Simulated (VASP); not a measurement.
A run of VASP 6.6.1:

The input INCAR:

```
SYSTEM = NaH16ClO8
PREC     = Accurate       ! precision mode
ENCUT    = 520            ! plane-wave cutoff, eV
EDIFF    = 1E-6           ! SCF threshold, eV
ISMEAR   = -1             ! smearing method
SIGMA    = 0.05           ! smearing width, eV
LREAL    = .FALSE.        ! projectors in reciprocal space
LASPH    = .TRUE.         ! aspherical terms in the spheres
NELM     = 120            ! most SCF steps
ALGO     = Normal         ! electronic algorithm
ISIF     = 2              ! what is computed and relaxed
LWAVE    = .FALSE.        ! write WAVECAR
LCHARG   = .FALSE.        ! write CHGCAR
GGA      = PE             ! functional
IVDW     = 12             ! dispersion correction
NBANDS   = 58             ! bands
GGA_COMPAT= .FALSE.
```

The input KPOINTS:

```
Automatic mesh
0
G
  1 1 1
  0 0 0
```

File POSCAR:

```
NaH16ClO8
1.0
    6.5731380000      0.0000000000      0.0000000000
    0.0000000000      6.5731380000      0.0000000000
    0.0000000000      0.0000000000      6.5731380000
O H Na Cl
8 16 1 1
Direct
   -0.0012475016      0.7324051313      0.3825874339
    0.9829551730      0.4666264423      0.8995094885
    0.2024603774      0.0159284652      0.1421695391
    0.4708101367      0.7603978496      0.7227446008
    0.6052664648      0.3899811627      0.9646229852
    0.0450469776      0.0203251476      0.7149248958
    0.7064510132      0.0515583272      0.4641466526
    0.5085242391      0.6967904827      0.2081806285
    0.0762345169      0.8416223728      0.3007543733
    0.0031796077      0.6094349457      0.2984267180
    0.8354000783      0.4222488559      0.9367976148
    1.0285194073      0.3315311500      0.8841743472
    0.1809790088      0.1502630859      0.2064615105
    0.1255716828      0.0279775048      0.0093410484
    0.5469381595      0.8191064907      0.6212405703
    0.5612692142      0.6436347449      0.7597436719
    0.5634903755      0.2701905848      1.0212169591
    0.5724815149      0.5134838185      1.0567403271
    0.1512215322      0.0923759702      0.6506024976
   -0.0800074485      0.0427649625      0.6289842082
    0.7255895130     -0.0641854773      0.3763194991
    0.5897944026      0.1322503803      0.4304032564
    0.4093174371      0.7986292088      0.1588130357
    0.4518998384      0.6225641391      0.3133206697
    0.1382901135      0.6834483013      0.6839959849
    0.3181889685      0.3348781054      0.4323505759
```

Potentials or basis: VASP PAW PBE potentials, release 64 (O, H, Na_pv, Cl).

Launch:

```bash
$ cat potpaw_PBE.64/O/POTCAR potpaw_PBE.64/H/POTCAR potpaw_PBE.64/Na_pv/POTCAR potpaw_PBE.64/Cl/POTCAR > POTCAR
$ mpirun -np 1 vasp_gam > vasp.out
```

Hardware: 1 thread of Intel Xeon 8481C (shared host).

Task: How long does it take, and how much memory?

Result: Run time: 66 s on 1 thread of Intel Xeon 8481C, with other jobs on the host, peak memory 0.34 GiB. Counts: scf iterations 15, k points 1.
